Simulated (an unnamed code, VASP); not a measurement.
## One calculation of Nb2Te, two programs

```xyz
3
Lattice="3.8718 0.0000 0.0000 0.0000 3.8718 0.0000 0.0000 0.0000 5.4684" Properties=species:S:1:pos:R:3 pbc="T T T"
Nb    1.9359    1.9359    1.4834
Nb    1.9359    1.9359    3.9850
Te    0.0000    0.0000    0.0000
```

Alike in both runs: task relaxation of cell and atoms; functional PBE; k mesh 4 × 4 × 4; occupations gaussian, width 0.1 eV; no spin polarisation.

|  | VASP | unnamed code |
| --- | --- | --- |
| version | VASP 6.6.1 | unnamed code |
| potentials or method | VASP PAW PBE potentials, release 64 (Nb_sv, Te), cutoff 600 eV | scalar-relativistic, plane waves, PAW |
| valence electrons in the cell | 32 | 42 |

```csv
,VASP,unnamed code,unnamed code less VASP
"gap on the k mesh at the Fermi level, each at its own relaxed structure (eV)",none,none,-
relaxed volume (Å³/atom),21.78,21.86,+0.085
relaxed length of the cell vector where the two differ most in proportion (Å),3.439,3.448,+0.0086
```

A gap of «none» marks a metal or a gap that the smearing closes. VASP's potentials hold 32 valence electrons a cell and the unnamed code's 42, so a difference there can come from the potentials and not from the codes.

The k mesh is coarse, so the values compare programs but aren't converged. Neither program's run includes spin-orbit coupling. Noted on VASP's run: the volume moved by over 15 %.

Cost of the runs:

|  | VASP | unnamed code |
| --- | --- | --- |
| wall time | not given | 15 s |
| run on | 1 core | 1 thread |
| processor | Intel Xeon Platinum 8259CL (Skylake/Cascade Lake) | Intel Xeon at 2.7 GHz |
| launch command | `mpirun -np 1 vasp_std > vasp.out` | `dft run input.yaml --threads 1 --pin off --max-ram 2560MiB --backend cpu --events-out ev --progress --plain --runs-dir out` |

Each run was timed once on a shared host, so it is rough. The unnamed code's time covers its whole relaxation, of 6 steps. The unnamed code was a development build.
